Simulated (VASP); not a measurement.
Crystal: ZrC.

```
Zr C
1.0
     0.00000    2.35021    2.35021
     2.35021    0.00000    2.35021
     2.35021    2.35021    0.00000
Zr C
1 1
Direct
  0.50000 0.50000 0.50000
  0.00000 0.00000 0.00000
```

Base run:

```yaml
Program: VASP 6.6.1
Functional: PBEsol
Potentials_or_basis: VASP PAW PBE potentials, release 64 (Zr_sv, C)
Cutoff: 600 eV
k_mesh: 8 × 8 × 8
Occupations: gaussian, width 0.05 eV
Spin: no spin polarisation
```

Its results: band gap on the k mesh zero (bands 8 and 9 overlap by 1.33 eV); pressure -4.3 GPa.

Problem. The run is repeated on the same cell with these changes: functional from PBEsol to PBE. What comes out?

Solution. Band gap on the k mesh zero (bands 8 and 9 overlap by 1.31 eV); pressure 1.4 GPa.

PBE binds less tightly than PBEsol, so the same cell stands under more pressure.

Caveats: the cell stands under tension (at least some runs); the PAW data sets were made with another functional, which shifts forces and pressure a little (at least some runs).

Wall-clock times with 2 atoms in the input: PBEsol single point, 12 s; PBE single point, 22 s. They ran on one MPI rank of Intel Xeon 8481C. Launch command: `mpirun -np 1 vasp_std > vasp.out`. Each time covers all that its run computed. The hosts were shared with other jobs.
